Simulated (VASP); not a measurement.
# Cr (Im-3m) in VASP: further runs

Cr is run at these levels: r2SCAN; tasks: single point.

Everything below comes from runs of VASP 6.6.1. Logs are shortened: lines on timing, memory, paths and dates and some standing lists are left out, and cuts for length are marked.

### 1 The cell of the first run

It takes space group Im-3m (No. 229, cubic). The conventional cell has a = 2.830 Å, b = 2.830 Å, c = 2.830 Å, α = 90.00°, β = 90.00°, γ = 90.00°. Within 3.2 Å of Cr (site symmetry m-3m) lie 14 Cr at 2.45 to 2.83 Å.

### 2 Single point, r2SCAN, collinear spin, ferromagnetic start

File POSCAR:

```
Cr
1.0
   -1.4148813491      1.4148813491      1.4148813491
    1.4148813491     -1.4148813491      1.4148813491
    1.4148813491      1.4148813491     -1.4148813491
Cr
1
Direct
    0.0000000000      0.0000000000      0.0000000000
```

File INCAR.step1:

```
  ALGO = Normal
  EDIFF = 1E-4
  ENCUT = 520
  GGA = PE
  ISMEAR = -1
  ISPIN = 2
  LASPH = True
  LCHARG = False
  LMAXMIX = 4
  LREAL = False
  LWAVE = True
  MAGMOM = 1.5
  NBANDS = 16
  NELM = 150
  PREC = Accurate
  SIGMA = 0.1
```

File INCAR.step2:

```
  ALGO = Normal
  EDIFF = 1E-6
  ENCUT = 520
  ISIF = 2
  ISMEAR = -1
  ISPIN = 2
  ISTART = 1
  LASPH = True
  LCHARG = False
  LMAXMIX = 4
  LMIXTAU = True
  LORBIT = 11
  LREAL = False
  LWAVE = False
  MAGMOM = 1.5
  METAGGA = R2SCAN
  NBANDS = 16
  NELM = 150
  PREC = Accurate
  SIGMA = 0.1
```

File KPOINTS:

```
k-points
0
Gamma
  8 8 8
```

Potentials or basis: VASP PAW PBE potentials, release 64 (Cr_pv).

The run is started by

```sh
$ cat potpaw_PBE.64/Cr_pv/POTCAR > POTCAR
$ cp INCAR.step1 INCAR
$ mpirun -np 1 vasp_std > vasp.out
$ cp INCAR.step2 INCAR
$ mpirun -np 1 vasp_std > vasp.out
```

OUTCAR:

```text
EDIFF = 1E-6
   ENCUT = 520
   ISIF = 2
   ISMEAR = -1
   ISPIN = 2
   ISTART = 1
   LASPH = True
   LORBIT = 11
   LREAL = False
   METAGGA = R2SCAN
   NELM = 150
   PREC = Accurate

 ion  position               nearest neighbor table
   1  0.000  0.000  0.000-

  LATTYP: Found a body centered cubic cell.
 ALAT       =     2.8297626982

  Lattice vectors:

 A1 = (  -1.4148813491,   1.4148813491,   1.4148813491)
 A2 = (   1.4148813491,  -1.4148813491,   1.4148813491)
 A3 = (   1.4148813491,   1.4148813491,  -1.4148813491)

Analysis of symmetry for initial positions (statically):
=====================================================================
 Subroutine PRICEL returns:
 Original cell was already a primitive cell.

 Routine SETGRP: Setting up the symmetry group for a
 body centered cubic supercell.

 Subroutine GETGRP returns: Found 48 space group operations
 (whereof 48 operations were pure point group operations)
 out of a pool of 48 trial point group operations.

The static configuration has the point symmetry O_h .

Analysis of symmetry for dynamics (positions and initial velocities):
=====================================================================
 Subroutine PRICEL returns:
 Original cell was already a primitive cell.

 Routine SETGRP: Setting up the symmetry group for a
 body centered cubic supercell.

 Subroutine GETGRP returns: Found 48 space group operations
 (whereof 48 operations were pure point group operations)
 out of a pool of 48 trial point group operations.

The dynamic configuration has the point symmetry O_h .

Analysis of structural, dynamic, and magnetic symmetry:
=====================================================================
 Subroutine PRICEL returns:
 Original cell was already a primitive cell.

 Routine SETGRP: Setting up the symmetry group for a
 body centered cubic supercell.

 Subroutine GETGRP returns: Found 48 space group operations
 (whereof 48 operations were pure point group operations)
 out of a pool of 48 trial point group operations.

The overall configuration has the point symmetry O_h .

 Subroutine INISYM returns: Found 48 space group operations
 (whereof 48 operations are pure point group operations),
 and found     1 'primitive' translations

----------------------------------------------------------------------------------------

                                     Primitive cell

  volume of cell :      11.3297

  direct lattice vectors                    reciprocal lattice vectors
    -1.414881349  1.414881349  1.414881349     0.000000000  0.353386523  0.353386523
     1.414881349 -1.414881349  1.414881349     0.353386523  0.000000000  0.353386523
     1.414881349  1.414881349 -1.414881349     0.353386523  0.353386523  0.000000000

  length of vectors
     2.450646383  2.450646383  2.450646383     0.499764013  0.499764013  0.499764013

  position of ions in fractional coordinates (direct lattice)
     0.000000000  0.000000000  0.000000000

  ion indices of the primitive-cell ions
   primitive index   ion index
                 1           1

----------------------------------------------------------------------------------------

 KPOINTS: k-points

Automatic generation of k-mesh.
 Grid dimensions read from file:
 generate k-points for:    8    8    8

 Generating k-lattice:

  Cartesian coordinates                     Fractional coordinates (reciprocal lattice)
     0.000000000  0.044173315  0.044173315     0.125000000  0.000000000  0.000000000
     0.044173315  0.000000000  0.044173315     0.000000000  0.125000000  0.000000000
     0.044173315  0.044173315  0.000000000     0.000000000  0.000000000  0.125000000

  Length of vectors
     0.062470502  0.062470502  0.062470502

  Shift w.r.t. Gamma in fractional coordinates (k-lattice)
     0.000000000  0.000000000  0.000000000

 Subroutine IBZKPT returns following result:
 ===========================================

 Found     29 irreducible k-points:

 Following reciprocal coordinates:
            Coordinates               Weight
  0.000000  0.000000  0.000000      1.000000
  0.125000  0.000000  0.000000     12.000000
  0.250000  0.000000  0.000000     12.000000
  0.375000  0.000000  0.000000     12.000000
  0.500000  0.000000  0.000000      6.000000
  0.125000  0.125000  0.000000     24.000000
[... 16 lines left out ...]
 -0.250000  0.250000  0.250000      6.000000
 -0.375000  0.375000  0.250000     24.000000
 [... further k-points ...]
   k-points           NKPTS =     29   k-points in BZ     NKDIM =     29   number of bands    NBANDS=     16
   number of dos      NEDOS =    301   number of ions     NIONS =      1
   total plane-waves  NPLWV =   5832
   dimension x,y,z NGX =    18 NGY =   18 NGZ =   18
   dimension x,y,z NGXF=    36 NGYF=   36 NGZF=   36
   ions per type =               1
   NGX,Y,Z   is equivalent  to a cutoff of  12.21, 12.21, 12.21 a.u.
   NGXF,Y,Z  is equivalent  to a cutoff of  24.42, 24.42, 24.42 a.u.
 SYSTEM =  unknown system
   PREC   = accura    normal or accurate (medium, high low for compatibility)
   ISTART =      1    job   : 0-new  1-cont  2-samecut
   ICHARG =      0    charge: 1-file 2-atom 10-const
   ISPIN  =      2    spin polarized calculation?
   LNONCOLLINEAR =      F non collinear calculations
   LSORBIT =      F    spin-orbit coupling
   LASPH  =      T    aspherical Exc in radial PAW
   ENCUT  =  520.0 eV  38.22 Ry    6.18 a.u.   4.56  4.56  4.56*2*pi/ulx,y,z
   NELM   =    150;   NELMIN=  2; NELMDL=  0     # of ELM steps
   EDIFF  = 0.1E-05   stopping-criterion for ELM
   LREAL  =      F    real-space projection
   EDIFFG = 0.1E-04   stopping-criterion for IOM
   NSW    =      0    number of steps for IOM
   IBRION =     -1    ionic relax: 0-MD 1-quasi-New 2-CG
   NFREE  =      0    steps in history (QN), initial steepest desc. (CG)
   ISIF   =      2    stress and relaxation
   ISYM   =      2    0-nonsym 1-usesym 2-fastsym
   POTIM  = 0.5000    time-step for ionic-motion
   TEBEG  =    0.0;   TEEND  =   0.0 temperature during run
   PSTRESS=    0.0 pullay stress
   NELECT =      12.0000    total number of electrons
   NUPDOWN=      -1.0000    fix difference up-down
   EMIN   =  10.00;   EMAX   =-10.00  energy-range for DOS
   EFERMI =   0.00;   METHOD = LEGACY
   ISMEAR =    -1;   SIGMA  =   0.10  broadening in eV -4-tet -1-fermi 0-gaus
   EFERMI_NEDOS =   21; number of points for ismear=-14 and -15
   IALGO  =     38    algorithm
   IMIX   =      4    mixing-type and parameters
     AMIX     =   0.40;   BMIX     =  1.00
     AMIX_MAG =   1.60;   BMIX_MAG =  1.00
  volume/ion in A,a.u.               =      11.33        76.46
  Fermi-wavevector in a.u.,A,eV,Ry     =   1.668765  3.153509 37.889194  2.784777
  Thomas-Fermi vector in A             =   2.754555
   LORBIT       =     11    0 simple, 1 ext, 2 COOP (PROOUT), +10 PAW based schemes
   METAGGA = R2SCAN    functional components
   LHFCALC =     F    Hartree Fock is set to
   AEXX    =    0.0000 exact exchange contribution
   IVDW    =     0    specifies the selected vdW correction
   LEPSILON=     F    determine dielectric tensor
   LRPA    =     F    only Hartree local field effects (RPA)
 spin polarized calculation
  energy-cutoff  :      520.00
  volume of cell :       11.33
 maximum number of plane-waves:       321
   NGX =  9   NGY =  9   NGZ =  9

 number of electron      12.0000006 magnetization       0.0000002

 number of electron      12.0000006 magnetization      -0.0000003

 Free energy of the ion-electron system (eV)
  ---------------------------------------------------
  ext. energy  EPLUGINS =         0.00000000
  ---------------------------------------------------
  free energy    TOTEN  =       -14.81556937 eV

  energy without entropy =      -14.80282340  energy(sigma->0) =      -14.80919639

 E-fermi :  11.0484     XC(G=0): -15.1178

 val. band max:       10.7657546037   @ k =  -0.3750   0.5000   0.2500
 cond. band min:      11.2854643873   @ k =  -0.2500   0.2500   0.1250
 fundamental gap:      0.5197097836
 Fermi energy:        11.0483567069

 spin component 1

 k-point     1 :       0.0000    0.0000    0.0000
  band No.  band energies     occupation
      1     -33.1386      1.00000
      2     -33.1385      1.00000
      3     -33.1385      1.00000
      4       2.7014      1.00000
      5      10.1866      0.99982
      6      10.1867      0.99982
[... 8 lines left out ...]
     15      42.5743      0.00000
     16      47.3687      0.00000

 k-point     2 :       0.1250    0.0000    0.0000
  band No.  band energies     occupation
      1     -33.2940      1.00000
      2     -33.1857      1.00000
      3     -33.1396      1.00000
      4       3.4116      1.00000
      5       9.9143      0.99999
      6      10.1133      0.99991
[... 8 lines left out ...]
     15      43.2551      0.00000
     16      43.3456      0.00000
[... 387 lines left out ...]
      5       9.3903      1.00000
      6      10.7022      0.96958
[... 8 lines left out ...]
     15      46.3964      0.00000
     16      46.3964      0.00000

 k-point    24 :      -0.3750    0.3750    0.2500
  band No.  band energies     occupation
      1     -33.8886      1.00000
      2     -33.5956      1.00000
      3     -33.5053      1.00000
      4       7.5792      1.00000
      5       8.3720      1.00000
      6      10.7155      0.96540
[... 8 lines left out ...]
     15      45.1571      0.00000
     16      45.3582      0.00000

 [... further k-points ...]

 spin component 2

 k-point     1 :       0.0000    0.0000    0.0000
  band No.  band energies     occupation
      1     -33.1386      1.00000
      2     -33.1385      1.00000
      3     -33.1385      1.00000
      4       2.7014      1.00000
      5      10.1866      0.99982
      6      10.1867      0.99982
[... 8 lines left out ...]
     15      42.5743      0.00000
     16      47.3688      0.00000

 k-point     2 :       0.1250    0.0000    0.0000
  band No.  band energies     occupation
      1     -33.2940      1.00000
      2     -33.1857      1.00000
      3     -33.1396      1.00000
      4       3.4116      1.00000
      5       9.9143      0.99999
      6      10.1133      0.99991
[... 8 lines left out ...]
     15      43.2551      0.00000
     16      43.3456      0.00000
[... 387 lines left out ...]
      5       9.3903      1.00000
      6      10.7022      0.96958
[... 8 lines left out ...]
     15      46.3964      0.00000
     16      46.3964      0.00000

 k-point    24 :      -0.3750    0.3750    0.2500
  band No.  band energies     occupation
      1     -33.8886      1.00000
      2     -33.5956      1.00000
      3     -33.5053      1.00000
      4       7.5792      1.00000
      5       8.3720      1.00000
      6      10.7155      0.96540
[... 8 lines left out ...]
     15      45.1571      0.00000
     16      45.3582      0.00000

 [... further k-points ...]
[... 5 lines left out ...]
  --------------------------------------------------------------------------------------
  -------------------------------------------------------------------------------------
  Total        0.0817119      0.0817119      0.0817119     -0.0000000      0.0000000     -0.0000000
  in kB       11.5551537     11.5551537     11.5551537     -0.0000000      0.0000000     -0.0000000
  external PRESSURE =      11.5551537 kB  Pullay stress =       0.0000000 kB

 VOLUME and BASIS-vectors are now :
 -----------------------------------------------------------------------------
  energy-cutoff  :      520.00
  volume of cell :       11.33
      direct lattice vectors                 reciprocal lattice vectors
    -1.414881349  1.414881349  1.414881349     0.000000000  0.353386523  0.353386523
     1.414881349 -1.414881349  1.414881349     0.353386523  0.000000000  0.353386523
     1.414881349  1.414881349 -1.414881349     0.353386523  0.353386523  0.000000000

 POSITION                                       TOTAL-FORCE (eV/Angst)
 -----------------------------------------------------------------------------------
      0.00000      0.00000      0.00000        -0.000000     -0.000000     -0.000000
 -----------------------------------------------------------------------------------
    total drift:                                0.000000     -0.000000     -0.000000

  FREE ENERGIE OF THE ION-ELECTRON SYSTEM (eV)
  ---------------------------------------------------
  free  energy   TOTEN  =       -14.8155693662 eV

  energy  without entropy=      -14.8028234047  energy(sigma->0) =      -14.80919639

 total charge

# of ion       s       p       d       tot
------------------------------------------
    1        0.698   6.444   4.181  11.323

 magnetization (x)

# of ion       s       p       d       tot
------------------------------------------
    1        0.000  -0.000  -0.000   0.000
```

Wall time 19 s (1 thread of Intel Xeon 6975P-C (Granite Rapids), shared host); peak memory 0.12 GiB.

What came out:

* Free energy: -14.8156 eV
* Pressure: 1.2 GPa
* Band gap on the k mesh: zero (filled and empty bands overlap)
* Net moment: 0.00 μB per cell
* Valence electrons inside the program's atomic spheres: Cr 11.32

Levels at points of the mesh, in eV from the Fermi level:
Spin up:
```
           k point  band 3  band 4  band 5  band 6  band 7  band 8  band 9  band 10
(0.00, 0.00, 0.00)  -44.19   -8.35   -0.86   -0.86   -0.86    1.57    1.57     3.33
(0.50, 0.00, 0.00)  -44.19   -4.62   -2.53    1.14    1.49    1.93    3.10     3.26
(0.50, 0.50, 0.50)  -44.88   -4.39   -4.39    2.69    2.69    2.69    3.26    11.30
```
Spin down:
```
           k point  band 3  band 4  band 5  band 6  band 7  band 8  band 9  band 10
(0.00, 0.00, 0.00)  -44.19   -8.35   -0.86   -0.86   -0.86    1.57    1.57     3.33
(0.50, 0.00, 0.00)  -44.19   -4.62   -2.53    1.14    1.49    1.93    3.10     3.26
(0.50, 0.50, 0.50)  -44.88   -4.39   -4.39    2.69    2.69    2.69    3.26    11.30
```

Caveat: the k points lie up to 0.39 Å⁻¹ apart; the starting moments collapsed, and a magnetic state may lie lower; the PAW data sets were made with another functional, which shifts forces and pressure a little.

### 3 Single point, r2SCAN

File POSCAR:

```
Cr
1.0
   -1.4149597590      1.4149597590      1.4149597590
    1.4149597590     -1.4149597590      1.4149597590
    1.4149597590      1.4149597590     -1.4149597590
Cr
1
Direct
    0.0000000000      0.0000000000      0.0000000000
```

File INCAR.step1:

```
SYSTEM = Cr
ALGO = Normal
EDIFF = 1E-4
ENCUT = 520
GGA = PE
ISMEAR = 0
LASPH = .True.
LCHARG = .False.
LREAL = .False.
LWAVE = .True.
NBANDS = 12
NELM = 80
PREC = Accurate
SIGMA = 0.01
```

File INCAR.step2:

```
SYSTEM = Cr
ALGO = Normal
EDIFF = 1E-6
ENCUT = 520
ISIF = 2
ISMEAR = 0
ISTART = 1
LASPH = .True.
LCHARG = .False.
LMIXTAU = .True.
LREAL = .False.
LWAVE = .False.
METAGGA = R2SCAN
NBANDS = 12
NELM = 80
PREC = Accurate
SIGMA = 0.01
```

File KPOINTS:

```
k-points
0
Gamma
  15 15 15
  0 0 0
```

Potentials or basis: VASP PAW PBE potentials, release 64 (Cr_pv).

The run is started by

```sh
$ cat potpaw_PBE.64/Cr_pv/POTCAR > POTCAR
$ cp INCAR.step1 INCAR
$ mpirun -np 1 vasp_std > vasp.out
$ cp INCAR.step2 INCAR
$ mpirun -np 1 vasp_std > vasp.out
```

It took 39 s on 1 thread of Intel Xeon 6975P-C, shared host; peak memory 0.13 GiB.

It converged, with:

```
Free energy            : -14.7991 eV
Pressure               : 0.5 GPa
Band gap on the k mesh : zero (band 6 reaches 13.62 eV, above the bottom of band 7 at 10.20 eV)
```

Levels at points of the mesh, in eV from the Fermi level:
```csv
k point,band 4,band 5,band 6,band 7,band 8,band 9
"(0.00, 0.00, 0.00)",-8.47,-0.97,-0.97,-0.97,1.46,1.46
```

Caveat: the PAW data sets were made with another functional, which shifts forces and pressure a little; the run has no spin polarisation.
